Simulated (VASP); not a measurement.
Crystal: MgSn2N2.

```
Mg Sn N
1.0
     3.60000    0.00000    0.00000
    -1.80000    3.11769    0.00000
     0.00000    0.00000    7.90000
Mg Sn N
1 2 2
Direct
  0.00000 0.00000 0.00000
  0.66667 0.33333 0.36000
  0.33333 0.66667 0.64000
  0.66667 0.33333 0.83000
  0.33333 0.66667 0.17000
```

```yaml
Program: VASP 6.6.1
Task: relaxation of cell and atoms
Functional: PBE
Potentials_or_basis: VASP PAW PBE potentials, release 64 (Mg, Sn_d, N)
Cutoff: 600 eV
k_mesh: 4 × 4 × 2
Occupations: gaussian, width 0.15 eV
Spin: no spin polarisation
```

At the start: pressure -12.4 GPa; volume 17.73 Å³/atom.

Question: How do energy, volume and symmetry change on relaxing?

Answer: Over 19 steps the energy falls by 434.6 meV/atom and the volume is 16.59 Å³/atom (-6.4 %); space group P-3m1 (No. 164, to 0.1 Å) before and after.

The path:
```csv
step,energy change (eV),largest force (eV/Å),pressure (GPa),volume (Å³)
1,0.0000,3.1939,-12.40,88.67
2,-1.3166,0.7989,4.62,72.19
3,-1.3241,0.8083,2.82,73.11
4,-1.6003,1.0314,3.39,73.94
5,-1.9915,0.4805,4.24,75.77
6,-2.0876,0.6782,-3.99,83.82
7,-2.1032,0.5829,-2.05,81.47
8,-2.1259,0.4866,0.69,81.02
9,-2.1387,0.3314,-0.41,81.20
10,-2.1541,0.0915,0.50,80.43
11,-2.1551,0.0494,0.82,80.17
12,-2.1588,0.2734,-0.38,81.28
13,-2.1590,0.2332,-0.17,81.08
14,-2.1635,0.1742,-0.23,81.54
15,-2.1685,0.0846,-0.32,82.53
16,-2.1688,0.1285,-0.33,82.82
17,-2.1710,0.1096,0.08,82.70
18,-2.1717,0.0928,0.45,82.59
19,-2.1729,0.0525,0.11,82.96
```

Final structure:
```
Mg Sn N
1.0
     3.24609    0.00000    0.00000
    -1.62305    2.81120    0.00000
     0.00000    0.00000    9.09163
Mg Sn N
1 2 2
Direct
  0.00000 0.00000 0.00000
  0.66667 0.33333 0.28867
  0.33333 0.66667 0.71133
  0.66667 0.33333 0.85533
  0.33333 0.66667 0.14467
```

Caveat: the k points lie up to 0.56 Å⁻¹ apart in the final cell; a cell axis changed by over 15 % at a fixed basis, so the end point is rough; the relaxation stopped at a loose force limit of 0.08 eV/Å, so its end isn't a converged minimum.

Cost: the PBE cell relaxation behind this (5 atoms in its input) took 6.6 min (wall time) on one MPI rank of Intel Xeon (Emerald Rapids). Command: `mpirun -np 1 vasp_std > vasp.out`. The host was shared with other jobs, which can slow a run.
